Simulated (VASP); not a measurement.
Wanted: the native input for a VASP 6.6.1 run.

```
Task                   : single point
Functional             : PBE
Potentials or basis    : VASP PAW PBE potentials, release 64 (C)
Cutoff                 : 600 eV
k mesh                 : 18 × 18 × 18
Occupations            : gaussian, width 0.02 eV
Spin                   : no spin polarisation
Dipole correction      : no
Further INCAR settings : ALGO = Normal; EDIFF = 1e-06; NBANDS = 11
```

The structure of C lies in POSCAR:

```
C
1.0
    0.0000000000      1.7803952785      1.7803952785
    1.7803952785      0.0000000000      1.7803952785
    1.7803952785      1.7803952785      0.0000000000
C
2
Direct
    0.0000000000      0.0000000000      0.0000000000
    0.2500000000      0.2500000000      0.2500000000
```

The input as run:

INCAR

```
SYSTEM = C
ALGO = Normal ; EDIFF = 1E-6
ENCUT = 600 ; GGA = PE
GGA_COMPAT = .False. ; ISIF = 2
ISMEAR = 0 ; LASPH = .True.
LCHARG = .False. ; LREAL = .False.
LWAVE = .False. ; NBANDS = 11
NELM = 120 ; PREC = Accurate
SIGMA = 0.02
```

KPOINTS

```
k-points
0
Gamma
  18 18 18
  0 0 0
```

Potentials or basis: VASP PAW PBE potentials, release 64 (C).

Command:

```bash
$ cat potpaw_PBE.64/C/POTCAR > POTCAR
$ mpirun -np 1 vasp_std > vasp.out
```

It gave:

```yaml
Pressure: 4.0 GPa
Band_gap_on_the_k_mesh: 4.16 eV (least direct gap 5.60 eV)
```

Caveat: the cell stands under pressure.

Wall time 16 s on 1 thread of Intel(R) Xeon(R) Processor (Emerald Rapids) (shared host), peak memory 0.13 GiB.
